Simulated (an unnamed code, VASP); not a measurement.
**Two plane-wave programs on Si16N**

```
CELL_PARAMETERS angstrom
7.63103 0.00000 0.00000
-3.81552 6.60867 0.00000
0.00000 0.00000 28.98748
ATOMIC_POSITIONS crystal
Si 0.33333 0.16667 0.13799
Si 0.33333 0.66667 0.13799
Si 0.83333 0.16667 0.13799
Si 0.83333 0.66667 0.13799
Si 0.16667 0.33333 0.16547
Si 0.16667 0.83333 0.16547
Si 0.66667 0.33333 0.16547
Si 0.66667 0.83333 0.16547
Si 0.16667 0.33333 0.24688
Si 0.16667 0.83333 0.24688
Si 0.66667 0.33333 0.24688
Si 0.66667 0.83333 0.24688
Si 0.33333 0.16667 0.27436
Si 0.33333 0.66667 0.27436
Si 0.83333 0.16667 0.27436
Si 0.83333 0.66667 0.27436
Si 0.33333 0.16667 0.35563
Si 0.33333 0.66667 0.35563
Si 0.83333 0.16667 0.35563
Si 0.83333 0.66667 0.35563
Si 0.16667 0.33333 0.38271
Si 0.16667 0.83333 0.38271
Si 0.66667 0.33333 0.38271
Si 0.66667 0.83333 0.38271
Si 0.16667 0.33333 0.46576
Si 0.16667 0.83333 0.46576
Si 0.66667 0.33333 0.46576
Si 0.66667 0.83333 0.46576
Si 0.33333 0.16667 0.48943
Si 0.33333 0.66667 0.48943
Si 0.83333 0.16667 0.48943
Si 0.83333 0.66667 0.48943
N 0.66667 0.33333 0.59638
N 0.66667 0.33333 0.63432
```

Alike in both runs: task single point; functional PBE; dispersion D3(BJ); k mesh 6 × 6 × 1; occupations gaussian, width 0.05 eV; no spin polarisation.

|  | VASP | unnamed code |
| --- | --- | --- |
| version | VASP 6.6.1 | unnamed code |
| potentials or method | VASP PAW PBE potentials, release 64 (Si, N) | scalar-relativistic, plane waves, PAW |
| plane-wave cutoff (eV) | 520 | 420 |
| valence electrons in the cell | 138 | 138 |

The unnamed code gave:

- gap on the k mesh at the Fermi level (eV): none
- rms of the force components (eV/Å): 0.183
- work function, face that differs most (eV): 4.81

What did VASP give for the same quantities?

gap on the k mesh at the Fermi level (eV): none; rms of the force components (eV/Å): 0.357; work function, face that differs most (eV): 4.82.

Atom by atom the forces differ by 0.252 eV/Å (rms over components). A gap of «none» marks a metal or a gap that the smearing closes. One of these differences is far larger than is usual between the two programs; its cause wasn't traced.

Noted on VASP's run: the standard files for N, O and F lose accuracy on very short bonds.

How long it took:

- unnamed code: 21 s of wall time on 2 threads of an AMD EPYC 9R45 (Zen 5), started by `dft run input.yaml --threads 2 --pin off --max-ram 6144MiB --backend cpu --events-out ev --progress --plain --runs-dir out`.

Each time is that of a single run on a host shared with other jobs, which can slow it. A run may also have computed things that aren't shown. The unnamed code was a development build.
